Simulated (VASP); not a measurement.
# SiO2 (P2_13) in VASP: settings compared

SiO2 is run at these levels: LDA, PBE, r2SCAN; tasks: electric field gradients.

All numbers are computed with VASP 6.6.1; they aren't measurements. Logs are shortened: lines on timing, memory, paths and dates and some standing lists are left out, and cuts for length are marked.

## 1. The cell of the first run

The structure is cubic, space group P2_13 (No. 198). The conventional cell has a = 7.082 Å, b = 7.082 Å, c = 7.082 Å, α = 90.00°, β = 90.00°, γ = 90.00°. Si (site symmetry 3) has 4 O at 1.60 to 1.61 Å within 2.1 Å. Si (site symmetry 3) has 4 O at 1.60 to 1.61 Å within 2.1 Å. O (site symmetry 1) has 2 Si at 1.61 Å within 2.1 Å. O (site symmetry 3) has 2 Si at 1.60 Å within 2.1 Å.

## 2. Electric field gradients, LDA

INCAR

```
PREC = Accurate
ENCUT = 520
EDIFF = 1E-8
ISMEAR = -1
SIGMA = 0.02
LREAL = Auto
LASPH = T
NELM = 80
ALGO = Normal
ISIF = 2
LWAVE = F
LCHARG = F
LEFG = T
NBANDS = 82
```

KPOINTS

```
Automatic mesh
0
Gamma
  3 3 3
```

POSCAR

```
SiO2
1.0
    7.0817519600      0.0000000000      0.0000000000
    0.0000000000      7.0817519600      0.0000000000
    0.0000000000      0.0000000000      7.0817519600
Si O
8 16
Direct
    0.9779763900      0.5220236100      0.4779763900
    0.5220236100      0.4779763900      0.9779763900
    0.4779763900      0.9779763900      0.5220236100
    0.0220236100      0.0220236100      0.0220236100
    0.7167572800      0.7832427200      0.2167572800
    0.7832427200      0.2167572800      0.7167572800
    0.2167572800      0.7167572800      0.7832427200
    0.2832427200      0.2832427200      0.2832427200
    0.8608409200      0.3364575500      0.5393592500
    0.3608409200      0.1635424500      0.4606407500
    0.1391590800      0.8364575500      0.9606407500
    0.1635424500      0.4606407500      0.3608409200
    0.9606407500      0.1391590800      0.8364575500
    0.4606407500      0.3608409200      0.1635424500
    0.3364575500      0.5393592500      0.8608409200
    0.5393592500      0.8608409200      0.3364575500
    0.1524427700      0.1524427700      0.1524427700
    0.3475572300      0.8475572300      0.6524427700
    0.6524427700      0.3475572300      0.8475572300
    0.8475572300      0.6524427700      0.3475572300
    0.6391590800      0.6635424500      0.0393592500
    0.0393592500      0.6391590800      0.6635424500
    0.6635424500      0.0393592500      0.6391590800
    0.8364575500      0.9606407500      0.1391590800
```

Potentials or basis: VASP PAW LDA potentials, release 64 (Si, O).

On the command line:

```
$ cat potpaw_LDA.64/Si/POTCAR potpaw_LDA.64/O/POTCAR > POTCAR
$ mpirun -np 1 vasp_std > vasp.out
```

OUTCAR:

```text
PREC = Accurate
   ENCUT = 520
   EDIFF = 1E-8
   ISMEAR = -1
   LREAL = Auto
   LASPH = T
   NELM = 80
   ISIF = 2

 ion  position               nearest neighbor table
   1  0.978  0.522  0.478-  20 1.60  12 1.61   9 1.61  22 1.61   7 3.07   8 3.07   6 3.07
   2  0.522  0.478  0.978-  19 1.60  15 1.61  14 1.61  21 1.61   7 3.07   8 3.07   5 3.07
   3  0.478  0.978  0.522-  18 1.60  16 1.61  10 1.61  23 1.61   6 3.07   8 3.07   5 3.07
   4  0.022  0.022  0.022-  17 1.60  13 1.61  11 1.61  24 1.61   6 3.07   7 3.07   5 3.07
   5  0.717  0.783  0.217-  20 1.60  16 1.61  21 1.61  24 1.61   3 3.07   4 3.07   2 3.07
   6  0.783  0.217  0.717-  19 1.60  13 1.61   9 1.61  23 1.61   3 3.07   4 3.07   1 3.07
   7  0.217  0.717  0.783-  18 1.60  15 1.61  11 1.61  22 1.61   2 3.07   4 3.07   1 3.07
   8  0.283  0.283  0.283-  17 1.60  12 1.61  14 1.61  10 1.61   2 3.07   3 3.07   1 3.07
   9  0.861  0.336  0.539-   6 1.61   1 1.61
  10  0.361  0.164  0.461-   8 1.61   3 1.61
  11  0.139  0.836  0.961-   7 1.61   4 1.61
  12  0.164  0.461  0.361-   8 1.61   1 1.61
  13  0.961  0.139  0.836-   6 1.61   4 1.61
  14  0.461  0.361  0.164-   8 1.61   2 1.61
[... 8 lines left out ...]
  23  0.664  0.039  0.639-   6 1.61   3 1.61
  24  0.836  0.961  0.139-   5 1.61   4 1.61

  LATTYP: Found a simple cubic cell.
 ALAT       =     7.0817519600

  Lattice vectors:

 A1 = (   7.0817519600,   0.0000000000,   0.0000000000)
 A2 = (   0.0000000000,   7.0817519600,   0.0000000000)
 A3 = (   0.0000000000,   0.0000000000,   7.0817519600)

Analysis of symmetry for initial positions (statically):
=====================================================================
 Subroutine PRICEL returns:
 Original cell was already a primitive cell.

 Routine SETGRP: Setting up the symmetry group for a
 simple cubic supercell.

 Subroutine GETGRP returns: Found 12 space group operations
 (whereof  3 operations were pure point group operations)
 out of a pool of 48 trial point group operations.

The static configuration has the point symmetry C_3 .
 The point group associated with its full space group is T   .

Analysis of symmetry for dynamics (positions and initial velocities):
=====================================================================
 Subroutine PRICEL returns:
 Original cell was already a primitive cell.

 Routine SETGRP: Setting up the symmetry group for a
[... 506 lines left out ...]
  --------------------------------------------------------------------------------------
  -------------------------------------------------------------------------------------
  Total       -2.2901815     -2.2901815     -2.2901815     -0.0000000     -0.0000000     -0.0000000
  in kB      -10.3313802    -10.3313802    -10.3313802     -0.0000000     -0.0000000     -0.0000000
  external PRESSURE =     -10.3313802 kB  Pullay stress =       0.0000000 kB

 VOLUME and BASIS-vectors are now :
 -----------------------------------------------------------------------------
  energy-cutoff  :      520.00
  volume of cell :      355.16
      direct lattice vectors                 reciprocal lattice vectors
     7.081751960  0.000000000  0.000000000     0.141207996  0.000000000  0.000000000
     0.000000000  7.081751960  0.000000000     0.000000000  0.141207996  0.000000000
     0.000000000  0.000000000  7.081751960     0.000000000  0.000000000  0.141207996

 POSITION                                       TOTAL-FORCE (eV/Angst)
 -----------------------------------------------------------------------------------
      6.92579      3.69684      3.38491         0.013056     -0.013056      0.013056
      3.69684      3.38491      6.92579        -0.013056      0.013056      0.013056
      3.38491      6.92579      3.69684         0.013056      0.013056     -0.013056
      0.15597      0.15597      0.15597        -0.013056     -0.013056     -0.013056
      5.07590      5.54673      1.53502        -0.000939      0.000939     -0.000939
      5.54673      1.53502      5.07590         0.000939     -0.000939     -0.000939
[... 16 lines left out ...]
      4.69904      0.27873      4.52637        -0.029327      0.059082     -0.016476
      5.92358      6.80302      0.98549         0.029327     -0.059082     -0.016476
 -----------------------------------------------------------------------------------
    total drift:                               -0.000000      0.000000      0.000000

  FREE ENERGIE OF THE ION-ELECTRON SYSTEM (eV)
  ---------------------------------------------------
  free  energy   TOTEN  =      -207.4381767273 eV

  energy  without entropy=     -207.4381767273  energy(sigma->0) =     -207.43817673

 Electric field gradients (V/A^2)
---------------------------------------------------------------------
 ion       V_xx      V_yy      V_zz      V_xy      V_xz      V_yz
---------------------------------------------------------------------
   1      -0.000    -0.000     0.000     1.451    -1.451     1.451
   2      -0.000    -0.000     0.000     1.451     1.451    -1.451
   3      -0.000    -0.000     0.000    -1.451     1.451     1.451
   4      -0.000    -0.000     0.000    -1.451    -1.451    -1.451
   5       0.000     0.000    -0.000    -2.584     2.584    -2.584
   6       0.000     0.000    -0.000    -2.584    -2.584     2.584
[... 16 lines left out ...]
  23      20.517     1.829   -22.346    46.778    44.518    30.462
  24      20.517     1.829   -22.346    46.778   -44.518   -30.462
---------------------------------------------------------------------

 Electric field gradients after diagonalization (V/A^2)
 (convention: |V_zz| > |V_xx| > |V_yy|)
----------------------------------------------------------------------
 ion       V_xx      V_yy      V_zz     asymmetry (V_yy - V_xx)/ V_zz
----------------------------------------------------------------------
   1       1.451     1.451    -2.902       0.000
   2       1.451     1.451    -2.902       0.000
   3       1.451     1.451    -2.902       0.000
   4       1.451     1.451    -2.902       0.000
   5      -2.584    -2.584     5.169       0.000
   6      -2.584    -2.584     5.169       0.000
[... 16 lines left out ...]
  23     -50.362   -35.297    85.659       0.176
  24     -50.362   -35.297    85.659       0.176
----------------------------------------------------------------------

           NMR quadrupolar parameters

 Cq : quadrupolar parameter    Cq=e*Q*V_zz/h
 eta: asymmetry parameters     (V_yy - V_xx)/ V_zz
 Q  : nuclear electric quadrupole moment in mb (millibarn)
----------------------------------------------------------------------
 ion       Cq(MHz)       eta       Q (mb)
----------------------------------------------------------------------
   1      -0.007       0.000       1.000
   2      -0.007       0.000       1.000
   3      -0.007       0.000       1.000
   4      -0.007       0.000       1.000
   5       0.012       0.000       1.000
   6       0.012       0.000       1.000
[... 16 lines left out ...]
  23       0.207       0.176       1.000
  24       0.207       0.176       1.000
----------------------------------------------------------------------
```

stdout:

```text
POSCAR found type information on POSCAR SiO
 POSCAR found :  2 types and      24 ions
 scaLAPACK will be used
 LDA part: xc-table for (Slater(with rela. corr.)+CA(PZ))
 , standard interpolation
 POSCAR, INCAR and KPOINTS ok, starting setup
 FFT: planning ... GRIDC
 FFT: planning ... GRID_SOFT
 FFT: planning ... GRID
 WAVECAR not read
 entering main loop
ion   1

ion   2

ion   3

ion   4

ion   5

ion   6

ion   7

ion   8

ion   9
     0.0000293    -9.5026681    10.0532031    -0.3467336     6.5757191     4.6251967
     0.0000403    -9.5026680    10.0532030    -0.3467336     6.5757190     4.6251967
     0.0000555    -9.5026678    10.0532028    -0.3467336     6.5757189     4.6251966
     0.0000765    -9.5026675    10.0532025    -0.3467336     6.5757187     4.6251964
[... 108 lines left out ...]
     0.0000293   -24.5709316   -35.6288001   -14.3377889   -37.7119578    -9.6795793
     0.0000403   -24.5709271   -35.6287935   -14.3377863   -37.7119509    -9.6795775
     0.0000555   -24.5709194   -35.6287824   -14.3377818   -37.7119390    -9.6795745
     0.0000765   -24.5709065   -35.6287636   -14.3377743   -37.7119192    -9.6795694

ion  23
     0.0000293   -10.0532031    -6.5757191     4.1789047    -9.5026681    -2.0123182
     0.0000403   -10.0532030    -6.5757190     4.1789046    -9.5026680    -2.0123182
     0.0000555   -10.0532028    -6.5757189     4.1789045    -9.5026678    -2.0123182
     0.0000765   -10.0532025    -6.5757187     4.1789044    -9.5026675    -2.0123181

     0.0000293   -37.7119578   -24.5709316    15.5516560   -35.6288001    -7.5770998
     0.0000403   -37.7119509   -24.5709271    15.5516532   -35.6287935    -7.5770984
     0.0000555   -37.7119390   -24.5709194    15.5516483   -35.6287824    -7.5770960
     0.0000765   -37.7119192
```

Run time: 2.3 min. Hardware: 1 thread of Intel Xeon Platinum 8488C (Sapphire Rapids), shared host; peak memory 0.33 GiB.

Results:

| Property | Result |
| --- | --- |
| Free energy | -207.4382 eV |
| Pressure | -1.0 GPa |
| Largest force | 0.068 eV/Å |
| Band gap on the k mesh | 5.59 eV (least direct gap 5.59 eV) |
| Largest electric field gradient by atom | Si -2.9, +5.2 (each value once); O +85.7, +93.6 (each value once) V/Å² |

Forces in eV/Å, atoms in the order of the input:
```
Si   0.013 -0.013  0.013
Si  -0.013  0.013  0.013
Si   0.013  0.013 -0.013
Si  -0.013 -0.013 -0.013
Si  -0.001  0.001 -0.001
Si   0.001 -0.001 -0.001
Si  -0.001 -0.001  0.001
Si   0.001  0.001  0.001
O    0.016  0.029  0.059
O    0.016 -0.029 -0.059
O   -0.016  0.029 -0.059
O   -0.029 -0.059  0.016
O   -0.059 -0.016  0.029
O   -0.059  0.016 -0.029
O    0.029  0.059  0.016
O    0.059  0.016  0.029
O   -0.004 -0.004 -0.004
O    0.004  0.004 -0.004
O   -0.004  0.004  0.004
O    0.004 -0.004  0.004
O   -0.016 -0.029  0.059
O    0.059 -0.016 -0.029
O   -0.029  0.059 -0.016
O    0.029 -0.059 -0.016
```

Electric field gradients, principal values (V/Å²):
| atom | least | middle | greatest (by size) |
| --- | --- | --- | --- |
| 1 Si | 1.451 | 1.451 | -2.902 |
| 2 Si | 1.451 | 1.451 | -2.902 |
| 3 Si | 1.451 | 1.451 | -2.902 |
| 4 Si | 1.451 | 1.451 | -2.902 |
| 5 Si | -2.584 | -2.584 | 5.169 |
| 6 Si | -2.584 | -2.584 | 5.169 |
| 7 Si | -2.584 | -2.584 | 5.169 |
| 8 Si | -2.584 | -2.584 | 5.169 |
| 9 O | -35.297 | -50.362 | 85.659 |
| 10 O | -35.297 | -50.362 | 85.659 |
| 11 O | -35.297 | -50.362 | 85.659 |
| 12 O | -35.297 | -50.362 | 85.659 |
| 13 O | -35.297 | -50.362 | 85.659 |
| 14 O | -35.297 | -50.362 | 85.659 |
| 15 O | -35.297 | -50.362 | 85.659 |
| 16 O | -35.297 | -50.362 | 85.659 |
| 17 O | -46.800 | -46.800 | 93.599 |
| 18 O | -46.800 | -46.800 | 93.599 |
| 19 O | -46.800 | -46.800 | 93.599 |
| 20 O | -46.800 | -46.800 | 93.599 |
| 21 O | -35.297 | -50.362 | 85.659 |
| 22 O | -35.297 | -50.362 | 85.659 |
| 23 O | -35.297 | -50.362 | 85.659 |
| 24 O | -35.297 | -50.362 | 85.659 |

Caveat: without QUAD_EFG the Cq values of the log hold for a quadrupole moment of 1 mb, not for the nuclei.

(Part 1 of 2 ends here.)
